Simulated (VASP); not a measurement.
# Pb (Fm-3m) in VASP: notebook

Runs on Pb. Level: PBE. Tasks: single point.

All numbers are computed with VASP 6.6.1; they aren't measurements. Logs are shortened: lines on timing, memory, paths and dates and some standing lists are left out, and cuts for length are marked.

**1. The cell of the first run**

The structure is cubic, space group Fm-3m (No. 225). The conventional cell has a = 4.950 Å, b = 4.950 Å, c = 4.950 Å, α = 90.00°, β = 90.00°, γ = 90.00°. Within 4.6 Å of Pb (site symmetry m-3m) lie 12 Pb at 3.50 Å.

**2. Single point, PBE**

INCAR

```
PREC = Accurate
ENCUT = 500
EDIFF = 1E-6
ISMEAR = 0
SIGMA = 0.1
LREAL = False
LASPH = True
NELM = 120
ALGO = Normal
ISIF = 2
LWAVE = False
LCHARG = False
GGA = PE
NBANDS = 13
GGA_COMPAT = False
```

KPOINTS

```
regular mesh
0
Gamma
  14 14 14
```

POSCAR

```
Pb
1.0
    0.0000000000      2.4750200000      2.4750200000
    2.4750200000      0.0000000000      2.4750200000
    2.4750200000      2.4750200000      0.0000000000
Pb
1
Direct
    0.0000000000      0.0000000000      0.0000000000
```

Potentials or basis: VASP PAW PBE potentials, release 64 (Pb_d).

Run with:

```
$ cat potpaw_PBE.64/Pb_d/POTCAR > POTCAR
$ mpirun -np 1 vasp_std > vasp.out
```

OUTCAR:

```text
PREC = Accurate
   ENCUT = 500
   EDIFF = 1E-6
   ISMEAR = 0
   LREAL = False
   LASPH = True
   NELM = 120
   ISIF = 2
   GGA = PE

 ion  position               nearest neighbor table
   1  0.000  0.000  0.000-

  LATTYP: Found a face centered cubic cell.
 ALAT       =     4.9500400000

  Lattice vectors:

 A1 = (   0.0000000000,   2.4750200000,   2.4750200000)
 A2 = (   2.4750200000,   0.0000000000,   2.4750200000)
 A3 = (   2.4750200000,   2.4750200000,   0.0000000000)

Analysis of symmetry for initial positions (statically):
=====================================================================
 Subroutine PRICEL returns:
 Original cell was already a primitive cell.

 Routine SETGRP: Setting up the symmetry group for a
 face centered cubic supercell.

 Subroutine GETGRP returns: Found 48 space group operations
 (whereof 48 operations were pure point group operations)
 out of a pool of 48 trial point group operations.

The static configuration has the point symmetry O_h .

Analysis of symmetry for dynamics (positions and initial velocities):
=====================================================================
 Subroutine PRICEL returns:
 Original cell was already a primitive cell.

 Routine SETGRP: Setting up the symmetry group for a
 face centered cubic supercell.

 Subroutine GETGRP returns: Found 48 space group operations
 (whereof 48 operations were pure point group operations)
 out of a pool of 48 trial point group operations.

The dynamic configuration has the point symmetry O_h .

 Subroutine INISYM returns: Found 48 space group operations
 (whereof 48 operations are pure point group operations),
 and found     1 'primitive' translations

----------------------------------------------------------------------------------------

                                     Primitive cell

  volume of cell :      30.3226

  direct lattice vectors                    reciprocal lattice vectors
     0.000000000  2.475020000  2.475020000    -0.202018570  0.202018570  0.202018570
     2.475020000  0.000000000  2.475020000     0.202018570 -0.202018570  0.202018570
     2.475020000  2.475020000  0.000000000     0.202018570  0.202018570 -0.202018570

  length of vectors
     3.500206851  3.500206851  3.500206851     0.349906427  0.349906427  0.349906427

  position of ions in fractional coordinates (direct lattice)
     0.000000000  0.000000000  0.000000000

  ion indices of the primitive-cell ions
   primitive index   ion index
                 1           1

----------------------------------------------------------------------------------------

 KPOINTS: regular mesh

Automatic generation of k-mesh.
 Grid dimensions read from file:
 generate k-points for:   14   14   14

 Generating k-lattice:

  Cartesian coordinates                     Fractional coordinates (reciprocal lattice)
    -0.014429898  0.014429898  0.014429898     0.071428571  0.000000000  0.000000000
     0.014429898 -0.014429898  0.014429898     0.000000000  0.071428571  0.000000000
     0.014429898  0.014429898 -0.014429898     0.000000000  0.000000000  0.071428571

  Length of vectors
     0.024993316  0.024993316  0.024993316

  Shift w.r.t. Gamma in fractional coordinates (k-lattice)
     0.000000000  0.000000000  0.000000000

 Subroutine IBZKPT returns following result:
 ===========================================

 Found    104 irreducible k-points:

 Following reciprocal coordinates:
            Coordinates               Weight
  0.000000  0.000000  0.000000      1.000000
  0.071429  0.000000  0.000000      8.000000
  0.142857  0.000000  0.000000      8.000000
  0.214286  0.000000  0.000000      8.000000
  0.285714  0.000000  0.000000      8.000000
  0.357143  0.000000  0.000000      8.000000
[... 16 lines left out ...]
  0.214286  0.142857  0.000000     24.000000
  0.285714  0.142857  0.000000     24.000000
 [... further k-points ...]
   k-points           NKPTS =    104   k-points in BZ     NKDIM =    104   number of bands    NBANDS=     13
   number of dos      NEDOS =    301   number of ions     NIONS =      1
   total plane-waves  NPLWV =  21952
   dimension x,y,z NGX =    28 NGY =   28 NGZ =   28
   dimension x,y,z NGXF=    56 NGYF=   56 NGZF=   56
   ions per type =               1
   NGX,Y,Z   is equivalent  to a cutoff of  13.30, 13.30, 13.30 a.u.
   NGXF,Y,Z  is equivalent  to a cutoff of  26.60, 26.60, 26.60 a.u.
 SYSTEM =  unknown system
   PREC   = accura    normal or accurate (medium, high low for compatibility)
   ISTART =      0    job   : 0-new  1-cont  2-samecut
   ICHARG =      2    charge: 1-file 2-atom 10-const
   ISPIN  =      1    spin polarized calculation?
   LNONCOLLINEAR =      F non collinear calculations
   LSORBIT =      F    spin-orbit coupling
   LASPH  =      T    aspherical Exc in radial PAW
   ENCUT  =  500.0 eV  36.75 Ry    6.06 a.u.   6.38  6.38  6.38*2*pi/ulx,y,z
   NELM   =    120;   NELMIN=  2; NELMDL= -5     # of ELM steps
   EDIFF  = 0.1E-05   stopping-criterion for ELM
   LREAL  =      F    real-space projection
   EDIFFG = 0.1E-04   stopping-criterion for IOM
   NSW    =      0    number of steps for IOM
   IBRION =     -1    ionic relax: 0-MD 1-quasi-New 2-CG
   NFREE  =      0    steps in history (QN), initial steepest desc. (CG)
   ISIF   =      2    stress and relaxation
   ISYM   =      2    0-nonsym 1-usesym 2-fastsym
   POTIM  = 0.5000    time-step for ionic-motion
   TEBEG  =    0.0;   TEEND  =   0.0 temperature during run
   PSTRESS=    0.0 pullay stress
   NELECT =      14.0000    total number of electrons
   NUPDOWN=      -1.0000    fix difference up-down
   EMIN   =  10.00;   EMAX   =-10.00  energy-range for DOS
   EFERMI =   0.00;   METHOD = LEGACY
   ISMEAR =     0;   SIGMA  =   0.10  broadening in eV -4-tet -1-fermi 0-gaus
   EFERMI_NEDOS =   21; number of points for ismear=-14 and -15
   IALGO  =     38    algorithm
   IMIX   =      4    mixing-type and parameters
     AMIX     =   0.40;   BMIX     =  1.00
     AMIX_MAG =   1.60;   BMIX_MAG =  1.00
  volume/ion in A,a.u.               =      30.32       204.63
  Fermi-wavevector in a.u.,A,eV,Ry     =   1.265306  2.391081 21.782907  1.600999
  Thomas-Fermi vector in A             =   2.398566
   LORBIT       =      0    0 simple, 1 ext, 2 COOP (PROOUT), +10 PAW based schemes
   GGA     = PE    functional components
   LHFCALC =     F    Hartree Fock is set to
   AEXX    =    0.0000 exact exchange contribution
   IVDW    =     0    specifies the selected vdW correction
   LEPSILON=     F    determine dielectric tensor
   LRPA    =     F    only Hartree local field effects (RPA)
 non-spin polarized calculation
 Gauss-broadening in eV      SIGMA  =   0.10
  energy-cutoff  :      500.00
  volume of cell :       30.32
 maximum number of plane-waves:       785
 NGX is ok and might be reduce to    28

 number of electron      13.9999999 magnetization

 Free energy of the ion-electron system (eV)
  ---------------------------------------------------
  ext. energy  EPLUGINS =         0.00000000
  ---------------------------------------------------
  free energy    TOTEN  =        -3.55642902 eV

  energy without entropy =       -3.55429022  energy(sigma->0) =       -3.55535962

 E-fermi :   7.3210     XC(G=0): -10.1848

 val. band max:        7.1815760610   @ k =   0.3571   0.1429   0.0714
 cond. band min:       7.3248741880   @ k =  -0.2857   0.2857   0.0714
 fundamental gap:      0.1432981270
 Fermi energy:         7.3210237632

 k-point     1 :       0.0000    0.0000    0.0000
  band No.  band energies     occupation
      1      -9.7898      2.00000
      2      -9.7898      2.00000
      3      -9.7898      2.00000
      4      -9.6497      2.00000
      5      -9.6497      2.00000
      6      -4.4722      2.00000
      7      14.7005      0.00000
      8      14.7005      0.00000
      9      14.7005      0.00000
     10      17.0452      0.00000
     11      18.6218      0.00000
     12      19.7666      0.00000
     13      19.7666      0.00000

 k-point     2 :       0.0714    0.0000    0.0000
  band No.  band energies     occupation
      1      -9.7900      2.00000
      2      -9.7824      2.00000
      3      -9.7824      2.00000
      4      -9.6503      2.00000
      5      -9.6503      2.00000
      6      -4.3739      2.00000
      7      13.5053      0.00000
      8      14.5766      0.00000
      9      14.5766      0.00000
     10      16.8162      0.00000
     11      19.1515      0.00000
     12      19.9869      0.00000
     13      19.9869      0.00000

 k-point     3 :       0.1429    0.0000    0.0000
  band No.  band energies     occupation
      1      -9.7912      2.00000
      2      -9.7655      2.00000
      3      -9.7655      2.00000
      4      -9.6477      2.00000
      5      -9.6477      2.00000
      6      -4.0789      2.00000
      7      11.3355      0.00000
      8      14.2617      0.00000
      9      14.2617      0.00000
     10      16.5336      0.00000
     11      19.9555      0.00000
     12      20.4187      0.00000
     13      20.4920      0.00000
[... 305 lines left out ...]
 k-point    23 :       0.2143    0.1429    0.0000
  band No.  band energies     occupation
      1      -9.8302      2.00000
      2      -9.7189      2.00000
      3      -9.7116      2.00000
      4      -9.6884      2.00000
      5      -9.6109      2.00000
      6      -3.5888      2.00000
      7      10.5619      0.00000
      8      12.4286      0.00000
      9      12.7419      0.00000
     10      15.9022      0.00000
     11      16.9130      0.00000
     12      21.4713      0.00000
     13      22.3318      0.00000

 k-point    24 :       0.2857    0.1429    0.0000
  band No.  band energies     occupation
      1      -9.8308      2.00000
      2      -9.7320      2.00000
      3      -9.7038      2.00000
      4      -9.6619      2.00000
      5      -9.5806      2.00000
      6      -3.0393      2.00000
      7       8.5278      0.00000
      8      12.0118      0.00000
      9      12.2583      0.00000
     10      15.7153      0.00000
     11      17.3155      0.00000
     12      21.0382      0.00000
     13      21.6805      0.00000

 [... further k-points ...]

------------------------ aborting loop because EDIFF is reached ----------------------------------------

  FORCE on cell =-STRESS in cart. coord.  units (eV):
  Direction    XX          YY          ZZ          XY          YZ          ZX
  --------------------------------------------------------------------------------------
  -------------------------------------------------------------------------------------
  Total        0.4513317      0.4513317      0.4513317      0.0000000      0.0000000      0.0000000
  in kB       23.8473586     23.8473586     23.8473586      0.0000000      0.0000000      0.0000000
  external PRESSURE =      23.8473586 kB  Pullay stress =       0.0000000 kB

 VOLUME and BASIS-vectors are now :
 -----------------------------------------------------------------------------
  energy-cutoff  :      500.00
  volume of cell :       30.32
      direct lattice vectors                 reciprocal lattice vectors
     0.000000000  2.475020000  2.475020000    -0.202018570  0.202018570  0.202018570
     2.475020000  0.000000000  2.475020000     0.202018570 -0.202018570  0.202018570
     2.475020000  2.475020000  0.000000000     0.202018570  0.202018570 -0.202018570

 POSITION                                       TOTAL-FORCE (eV/Angst)
 -----------------------------------------------------------------------------------
      0.00000      0.00000      0.00000         0.000000     -0.000000     -0.000000
 -----------------------------------------------------------------------------------
    total drift:                               -0.000000     -0.000000     -0.000000

  FREE ENERGIE OF THE ION-ELECTRON SYSTEM (eV)
  ---------------------------------------------------
  free  energy   TOTEN  =        -3.5564290208 eV

  energy  without entropy=       -3.5542902226  energy(sigma->0) =       -3.55535962
```

Wall time 46 s (1 thread of Intel Xeon 8481C, shared host); peak memory 0.18 GiB.

What came out:

| Item | Value |
| --- | --- |
| Free energy | -3.5564 eV |
| Pressure | 2.4 GPa |
| Band gap on the k mesh | zero (bands 7 and 8 overlap by 8.98 eV) |

Levels at points of the mesh, in eV from the Fermi level:
```
           k point  band 5  band 6  band 7  band 8  band 9  band 10
(0.00, 0.00, 0.00)  -16.97  -11.79    7.38    7.38    7.38     9.72
(0.50, 0.00, 0.00)  -16.84   -8.17   -4.24    5.54    5.54     9.20
(0.50, 0.50, 0.00)  -16.80   -6.76   -3.31    2.01    2.01     5.34
```

Caveat: spin-orbit coupling is left out, which moves the levels of the heavy elements.

**3. Single point, PBE**

INCAR

```
SYSTEM = Pb
PREC     = Accurate       ! precision mode
ENCUT    = 500            ! plane-wave cutoff, eV
EDIFF    = 1E-6           ! SCF threshold, eV
ISMEAR   = 0              ! smearing method
SIGMA    = 0.1            ! smearing width, eV
LREAL    = .FALSE.        ! projectors in reciprocal space
LASPH    = .TRUE.         ! aspherical terms in the spheres
NELM     = 120            ! most SCF steps
ALGO     = Normal         ! electronic algorithm
ISIF     = 2              ! what is computed and relaxed
LWAVE    = .FALSE.        ! write WAVECAR
LCHARG   = .FALSE.        ! write CHGCAR
GGA      = PE             ! functional
NBANDS   = 13             ! bands
GGA_COMPAT= .FALSE.
```

KPOINTS

```
Automatic mesh
0
G
  10 10 10
  0 0 0
```

POSCAR is that of step 2.

Potentials or basis: VASP PAW PBE potentials, release 64 (Pb_d).

Run with:

```
$ cat potpaw_PBE.64/Pb_d/POTCAR > POTCAR
$ mpirun -np 1 vasp_std > vasp.out
```

Run time: 16 s. Hardware: 1 thread of Intel Xeon 8481C, shared host; peak memory 0.16 GiB.

It converged, with:

```yaml
Free_energy: -3.5518 eV
Pressure: 2.1 GPa
Band_gap_on_the_k_mesh: zero (bands 7 and 8 overlap by 9.02 eV)
```

Levels at points of the mesh, in eV from the Fermi level:
| k point | band 4 | band 5 | band 6 | band 7 | band 8 | band 9 | band 10 | band 11 |
| --- | --- | --- | --- | --- | --- | --- | --- | --- |
| (0.00, 0.00, 0.00) | -16.99 | -16.99 | -11.81 | 7.36 | 7.36 | 7.36 | 9.71 | 11.28 |
| (0.50, 0.00, 0.00) | -16.86 | -16.86 | -8.19 | -4.26 | 5.52 | 5.52 | 9.19 | 9.41 |
| (0.50, 0.50, 0.00) | -16.83 | -16.83 | -6.78 | -3.33 | 1.99 | 1.99 | 5.32 | 6.59 |

Caveat: spin-orbit coupling is left out, which moves the levels of the heavy elements.

**4. Single point, PBE**

INCAR

```
SYSTEM = Pb
PREC = Accurate ; ENCUT = 500
EDIFF = 1E-6 ; ISMEAR = 0
SIGMA = 0.1 ; LREAL = .False.
LASPH = .True. ; NELM = 120
ALGO = Normal ; ISIF = 2
LWAVE = .False. ; LCHARG = .False.
GGA = PE ; NBANDS = 13
GGA_COMPAT = .False.
```

KPOINTS

```
regular mesh
0
Gamma
  12 12 12
  0 0 0
```

POSCAR is that of step 3.

Run with:

```
$ cat potpaw_PBE.64/Pb_d/POTCAR > POTCAR
$ mpirun -np 1 vasp_std > vasp.out
```

Wall time 21 s (1 thread of Intel Xeon 8481C, shared host); peak memory 0.17 GiB.

The run converged. Its results:

- Free energy: -3.5396 eV
- Pressure: 2.6 GPa
- Band gap on the k mesh: zero (bands 7 and 8 overlap by 8.96 eV)

Levels at points of the mesh, in eV from the Fermi level:
| k point | band 3 | band 4 | band 5 | band 6 | band 7 | band 8 | band 9 | band 10 | band 11 | band 12 |
| --- | --- | --- | --- | --- | --- | --- | --- | --- | --- | --- |
| (0.00, 0.00, 0.00) | -17.11 | -16.97 | -16.97 | -11.80 | 7.38 | 7.38 | 7.38 | 9.72 | 11.30 | 12.44 |
| (0.50, 0.00, 0.00) | -17.10 | -16.84 | -16.84 | -8.17 | -4.25 | 5.54 | 5.54 | 9.20 | 9.42 | 11.16 |
| (0.50, 0.50, 0.00) | -16.85 | -16.80 | -16.80 | -6.76 | -3.31 | 2.01 | 2.01 | 5.34 | 6.61 | 18.21 |

Caveat: spin-orbit coupling is left out, which moves the levels of the heavy elements.

**5. Single point, PBE**

INCAR

```
SYSTEM = Pb
  PREC = Accurate
  ENCUT = 500
  EDIFF = 1E-6
  ISMEAR = 0
  SIGMA = 0.1
  LREAL = .FALSE.
  LASPH = .TRUE.
  NELM = 120
  ALGO = Normal
  ISIF = 2
  LWAVE = .FALSE.
  LCHARG = .FALSE.
  GGA = PE
  NBANDS = 13
  GGA_COMPAT = .FALSE.
```

KPOINTS

```
Automatic mesh
0
G
  20 20 20
  0 0 0
```

POSCAR is that of step 4.

Potentials or basis: VASP PAW PBE potentials, release 64 (Pb_d).

Run with:

```
$ cat potpaw_PBE.64/Pb_d/POTCAR > POTCAR
$ mpirun -np 1 vasp_std > vasp.out
```

OUTCAR:

```text
SYSTEM = Pb
   PREC = Accurate
   ENCUT = 500
   EDIFF = 1E-6
   ISMEAR = 0
   LREAL = .FALSE.
   LASPH = .TRUE.
   NELM = 120
   ISIF = 2
   GGA = PE

 ion  position               nearest neighbor table
   1  0.000  0.000  0.000-

  LATTYP: Found a face centered cubic cell.
 ALAT       =     4.9500400000

  Lattice vectors:

 A1 = (   0.0000000000,   2.4750200000,   2.4750200000)
 A2 = (   2.4750200000,   0.0000000000,   2.4750200000)
 A3 = (   2.4750200000,   2.4750200000,   0.0000000000)

[... 562 lines left out ...]
     13      19.6828      0.00000

 [... further k-points ...]

------------------------ aborting loop because EDIFF is reached ----------------------------------------

  FORCE on cell =-STRESS in cart. coord.  units (eV):
  Direction    XX          YY          ZZ          XY          YZ          ZX
  --------------------------------------------------------------------------------------
  -------------------------------------------------------------------------------------
  Total        0.4444766      0.4444766      0.4444766     -0.0000000     -0.0000000     -0.0000000
  in kB       23.4851509     23.4851509     23.4851509     -0.0000000     -0.0000000     -0.0000000
  external PRESSURE =      23.4851509 kB  Pullay stress =       0.0000000 kB

 VOLUME and BASIS-vectors are now :
 -----------------------------------------------------------------------------
  energy-cutoff  :      500.00
  volume of cell :       30.32
      direct lattice vectors                 reciprocal lattice vectors
     0.000000000  2.475020000  2.475020000    -0.202018570  0.202018570  0.202018570
     2.475020000  0.000000000  2.475020000     0.202018570 -0.202018570  0.202018570
     2.475020000  2.475020000  0.000000000     0.202018570  0.202018570 -0.202018570

 POSITION                                       TOTAL-FORCE (eV/Angst)
 -----------------------------------------------------------------------------------
      0.00000      0.00000      0.00000         0.000000      0.000000      0.000000
 -----------------------------------------------------------------------------------
    total drift:                               -0.000000     -0.000000     -0.000000

  FREE ENERGIE OF THE ION-ELECTRON SYSTEM (eV)
  ---------------------------------------------------
  free  energy   TOTEN  =        -3.5535192938 eV

  energy  without entropy=       -3.5505348152  energy(sigma->0) =       -3.55202705
```

stdout:

```text
POSCAR found type information on POSCAR Pb
 POSCAR found :  1 types and       1 ions
 scaLAPACK will be used
 LDA part: xc-table for (Slater+PW92), standard interpolation
 POSCAR, INCAR and KPOINTS ok, starting setup
 FFT: planning ... GRIDC
 FFT: planning ... GRID_SOFT
 FFT: planning ... GRID
 WAVECAR not read
 entering main loop
```

Run time: 64 s. Hardware: 1 thread of Intel Xeon 8481C, shared host; peak memory 0.22 GiB.

What came out:

```yaml
Free_energy: -3.5535 eV
Pressure: 2.3 GPa
Band_gap_on_the_k_mesh: zero (bands 7 and 8 overlap by 9.08 eV)
```

Levels at points of the mesh, in eV from the Fermi level:
```
           k point  band 4  band 5  band 6  band 7  band 8  band 9  band 10  band 11
(0.00, 0.00, 0.00)  -16.98  -16.98  -11.80    7.37    7.37    7.37     9.72    11.30
(0.50, 0.00, 0.00)  -16.84  -16.84   -8.17   -4.25    5.54    5.54     9.20     9.42
(0.50, 0.50, 0.00)  -16.81  -16.81   -6.76   -3.32    2.01    2.01     5.34     6.60
```

Caveat: spin-orbit coupling is left out, which moves the levels of the heavy elements.

[end of part 1 of 2]

The gap in the log of VASP goes by the Fermi energy; the results here count the filled bands.